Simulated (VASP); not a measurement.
Write the native input for VASP 6.6.1 that does the following.

| Item | Value |
| --- | --- |
| Task | single point |
| Functional | PBE |
| Potentials or basis | VASP PAW PBE potentials, release 64 (B, Ru_pv) |
| Cutoff | 520 eV |
| k mesh | 12 × 12 × 6 |
| Occupations | gaussian, width 0.1 eV |
| Spin | no spin polarisation |
| Dipole correction | no |
| Further INCAR settings | ALGO = Fast; EDIFF = 1e-06; NBANDS = 38 |

The structure of BRu4 lies in POSCAR:

```
BRu4
1.0
    4.0760039437      0.0000000000      0.0000000000
   -2.0380019718      3.5299229612      0.0000000000
    0.0000000000      0.0000000000      6.1040607623
B Ru
1 4
Direct
    0.0000000000      0.0000000000      0.0000000000
    0.0000000000      0.0000000000      0.6870152976
    0.0000000000      0.0000000000      0.3129847024
    0.3333333333      0.6666666667      0.0000000000
    0.6666666667      0.3333333333      0.0000000000
```

The cell was generated, and may not be a known phase.

These files were run (other wordings do the same):

INCAR

```
SYSTEM = BRu4
PREC = Accurate
ENCUT = 520
EDIFF = 1E-6
ISMEAR = 0
SIGMA = 0.1
LREAL = .False.
LASPH = .True.
NELM = 60
ALGO = Fast
ISIF = 2
LWAVE = .False.
LCHARG = .False.
GGA = PE
NBANDS = 38
```

KPOINTS

```
regular mesh
0
Gamma
  12 12 6
  0 0 0
```

Potentials or basis: VASP PAW PBE potentials, release 64 (B, Ru_pv).

Command:

```console
$ cat potpaw_PBE.64/B/POTCAR potpaw_PBE.64/Ru_pv/POTCAR > POTCAR
$ mpirun -np 1 vasp_std > vasp.out
```

It gave:

The pressure is 0.1 GPa. The largest force is 0.044 eV/Å. The band gap on the k mesh is zero (an odd number of electrons rules out a gap without spin polarisation).

Run time: 4.8 min on 1 thread of Oxide Virtual Turin-like Processor (shared host), peak memory 0.3 GiB.
